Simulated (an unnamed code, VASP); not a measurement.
One calculation of BN, two programs

```
CELL_PARAMETERS angstrom
0.00000 3.49532 2.16609
1.25163 0.00000 2.16609
1.25163 3.49532 0.00000
ATOMIC_POSITIONS crystal
B 0.00005 0.00005 0.99995
N 0.85955 0.75075 0.07976
```

Alike in both runs: task single point; functional r2SCAN; k mesh 12 × 12 × 12; occupations gaussian, width 0.05 eV; no spin polarisation.

|  | VASP | unnamed code |
| --- | --- | --- |
| version | VASP 6.6.1 | unnamed code |
| potentials or method | VASP PAW PBE potentials, release 64 (B, N) | scalar-relativistic, plane waves, PAW |
| plane-wave cutoff (eV) | 520 | 500 |
| valence electrons in the cell | 8 | 8 |

```tsv
	VASP	unnamed code	unnamed code less VASP
gap on the k mesh at the Fermi level (eV)	3.94	4.01	+0.072
least direct gap on the mesh (eV)	4.87	4.89	+0.016
rms of the force components (eV/Å)	53.967	50.886	-3.0819
```

VASP's potentials were made for PBE, not for r2SCAN. Atom by atom the forces differ by 3.085 eV/Å (rms over components).

Time and hardware:

|  | VASP | unnamed code |
| --- | --- | --- |
| wall time | not given | 16 s |
| run on | 1 core | 1 thread |
| processor | Intel Xeon 6975P-C (Granite Rapids) | Intel Xeon 6975P-C (Granite Rapids) |
| launch command | `mpirun -np 1 vasp_std > vasp.out` | `dft run input.yaml --threads 1 --pin off --max-ram 2560MiB --backend cpu --events-out ev --progress --plain --runs-dir out` |

Each time is that of a single run on a shared host, so it is rough. A time includes anything else that the run computed. The unnamed code was a development build. These times show the scale of the cost.
